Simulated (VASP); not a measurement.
Set up this calculation in VASP 6.6.1, as the native input.

```
Task                   : relaxation of cell and atoms
Functional             : PBEsol
Potentials or basis    : VASP PAW PBE potentials, release 64 (Cr_pv, S, Se)
Cutoff                 : 500 eV
k mesh                 : 12 × 12 × 1
Occupations            : fermi-dirac, width 0.02 eV
Spin                   : no spin polarisation
Dipole correction      : yes
Further INCAR settings : ALGO = Normal; EDIFF = 1e-07; NELMDL = -8; IBRION = 2; EDIFFG = -0.005; NSW = 80; ISIF = 3
```

The structure of CrSeS lies in POSCAR:

```
CrSeS
1.0
    3.1263625349      0.0000000000      0.0000000000
   -1.5631812675      2.7075093767      0.0000000000
    0.0000000000      0.0000000000     30.2576682784
Cr S Se
1 1 1
Direct
    0.3333333333      0.6666666667      0.2994968660
    0.6666666667      0.3333333333      0.3466627345
    0.6666666667      0.3333333333      0.2461761787
```

One way to write it, as run:

INCAR

```
SYSTEM = CrSeS
PREC = Accurate
ENCUT = 500
EDIFF = 1E-7
ISMEAR = -1
SIGMA = 0.02
LREAL = .False.
LASPH = .True.
NELM = 120
ALGO = Normal
ISIF = 3
LWAVE = .False.
LCHARG = .False.
LDIPOL = .True.
IDIPOL = 3
DIPOL = 0.5 0.5 0.297
GGA = PS
IBRION = 2
NSW = 80
EDIFFG = -0.005
GGA_COMPAT = .False.
NELMIN = 4
NELMDL = -8
LATTICE_CONSTRAINTS = .TRUE. .TRUE. .FALSE.
```

KPOINTS

```
regular mesh
0
Gamma
  12 12 1
  0 0 0
```

Potentials or basis: VASP PAW PBE potentials, release 64 (Cr_pv, S, Se).

Launch:

```console
$ cat potpaw_PBE.64/Cr_pv/POTCAR potpaw_PBE.64/S/POTCAR potpaw_PBE.64/Se/POTCAR > POTCAR
$ mpirun -np 1 vasp_std > vasp.out
```

It gave:

```json
{
  "Relaxed cell": "a = 3.072 Å, b = 3.072 Å, c = 30.258 Å, α = 90.00°, β = 90.00°, γ = 120.00°",
  "Space group after relaxing (to 0.1 Å)": "P3m1 (No. 156)",
  "Energy gained by relaxing": "10.7 meV/atom",
  "Ionic steps": "9",
  "Largest force after relaxing": "0.005 eV/Å",
  "Band gap on the k mesh": "0.94 eV"
}
```

Caveat: the relaxation moved the vacuum too, so the length across it says nothing of the material; the PAW data sets were made with another functional, which shifts forces and pressure a little.

It took 5.9 min on 1 thread of Intel(R) Xeon(R) 6975P-C (Granite Rapids), with other jobs on the host, peak memory 0.43 GiB.
